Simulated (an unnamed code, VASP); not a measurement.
# Two plane-wave programs on SiGe

POSCAR

```
SiGe
1.0
    4.1017591682      0.0000000000      0.0000000000
   -2.0508795841      3.3830739427      0.0000000000
    0.0000000000      0.0000000000      6.4478110294
Ge Si
2 2
Direct
    0.3309201470      0.6618402939     -0.0009763820
    0.6690798530      0.3381597061      0.4990236180
    0.3314854329      0.6629708658      0.3759763820
    0.6685145671      0.3370291342      0.8759763820
```

The input INCAR.step1:

```
SYSTEM = SiGe
PREC = Accurate
ENCUT = 520
ISMEAR = -1
SIGMA = 0.02
LREAL = .False.
LASPH = .True.
NELM = 60
NBANDS = 26
GGA = PE
ALGO = Normal
EDIFF = 1E-4
LWAVE = .True.
LCHARG = .False.
```

Contents of INCAR.step2:

```
SYSTEM = SiGe
PREC = Accurate
ENCUT = 520
EDIFF = 1E-6
ISMEAR = -1
SIGMA = 0.02
LREAL = .False.
LASPH = .True.
NELM = 60
ALGO = Normal
ISIF = 2
LWAVE = .False.
LCHARG = .False.
METAGGA = R2SCAN
LMIXTAU = .True.
NBANDS = 26
ISTART = 1
```

KPOINTS

```
Automatic mesh
0
Gamma
  12 12 4
  0 0 0
```

Input for the unnamed code:

```yaml
crystal:
  lattice:
    - [4.1017591682, 0.0, 0.0]
    - [-2.0508795841, 3.3830739427, 0.0]
    - [0.0, 0.0, 6.4478110294]
  atoms:
    - { symbol: Ge, position: [0.330920147, 0.6618402939, -0.000976382] }
    - { symbol: Ge, position: [0.669079853, 0.3381597061, 0.499023618] }
    - { symbol: Si, position: [0.3314854329, 0.6629708658, 0.375976382] }
    - { symbol: Si, position: [0.6685145671, 0.3370291342, 0.875976382] }
kpoints:
  mp_grid: { grid: [12, 12, 4] }
  band_path:
    path:
      - [0.0, 0.0, 0.0]
      - [0.5, 0.0, 0.0]
      - [0.3333333333, 0.3333333333, 0.0]
      - [0.0, 0.0, 0.5]
      - [0.5, 0.0, 0.5]
      - [0.3333333333, 0.3333333333, 0.5]
      - [-0.033854, 0.016927, 0.0]
      - [0.0, 0.5, 0.0]
    npoints: 1
hamiltonian:
  xc: r2scan
scf:
  occupations: { method: fermi_dirac, width: 0.02 }
  n_extra_bands: 5
output:
  forces: true
  stress: true
  eigenvalues: true
  write_density: true
  write_potential: true
  elf: true
  volumetric_format: npy
```

Change from the starting cell: uniaxial_x strain +5.0%.

Alike in both runs: task single point; functional r2SCAN; k mesh 12 × 12 × 4; occupations fermi-dirac, width 0.02 eV; no spin polarisation.

```csv
,VASP,unnamed code
version,VASP 6.6.1,unnamed code
potentials or method,"VASP PAW PBE potentials, release 64 (Ge_d, Si)","plane waves, PAW"
plane-wave cutoff (eV),520,500
valence electrons in the cell,36,36
```

```csv
,VASP,unnamed code,unnamed code less VASP
pressure (GPa),-3.7,-3.6,+0.04
"traceless stress, the component that is largest in VASP (GPa)",-4.27,-4.26,+0.016
rms of the force components (eV/Å),0.003,0.001,-0.0024
```

VASP's potentials were made for PBE, not for r2SCAN. Atom by atom the forces differ by 0.003 eV/Å (rms over components).

Time and hardware:

|  | unnamed code | VASP |
| --- | --- | --- |
| wall time | 31 s | not given |
| run on | 2 threads | 1 core |
| processor | Arm Neoverse V2 | AMD EPYC 7R43 (Zen 3) |
| launch command | `dft run input.yaml --threads 2 --pin off --max-ram 2211MiB --backend cpu --events-out ev --progress --plain --runs-dir out` | `mpirun -np 1 vasp_std > vasp.out` |

Each run was timed once on a shared host, so it is rough. A time includes anything else that the run computed. The unnamed code was a development build. These times show the scale of the cost.
